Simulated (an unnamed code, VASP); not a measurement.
## Two plane-wave programs on BN

```
B N
1.0
     0.00000    1.66118    2.15954
     1.66118    0.00000    2.15954
     1.66118    1.66118    0.00000
B N
1 1
Direct
  0.00000 0.00000 0.00000
  0.75000 0.75000 0.75000
```

Alike in both runs: task single point; functional r2SCAN; k mesh 12 × 12 × 12; occupations gaussian, width 0.05 eV; no spin polarisation.

|  | VASP | unnamed code |
| --- | --- | --- |
| version | VASP 6.6.1 | unnamed code |
| potentials or method | VASP PAW PBE potentials, release 64 (B_h, N_h) | scalar-relativistic, plane waves, PAW |
| plane-wave cutoff (eV) | 1460 | 500 |
| valence electrons in the cell | 8 | 8 |

The unnamed code gave:

```
gap on the k mesh at the Fermi level (eV)                     : 2.41
least direct gap on the mesh (eV)                             : 5.04
pressure (GPa)                                                : -2.8
traceless stress, the component that is largest in VASP (GPa) : -151.75
```

Question: Which values does VASP return?

Answer: gap on the k mesh at the Fermi level (eV): 2.40; least direct gap on the mesh (eV): 5.03; pressure (GPa): -3.1; traceless stress, the component that is largest in VASP (GPa): -151.91.

VASP's potentials were made for PBE, not for r2SCAN.

How long it took:

|  | VASP | unnamed code |
| --- | --- | --- |
| wall time | not given | 12 s |
| run on | 1 core | 1 thread |
| processor | Intel Xeon Platinum 8259CL (Skylake/Cascade Lake) | Intel Xeon at 2.5 GHz (Skylake/Cascade Lake) |
| launch command | `mpirun -np 1 vasp_std > vasp.out` | `dft run input.yaml --threads 1 --pin off --max-ram 2560MiB --backend cpu --events-out ev --progress --plain --runs-dir out` |

Each time is that of a single run on a shared host, so it is rough. A time includes anything else that the run computed. The unnamed code was a development build.
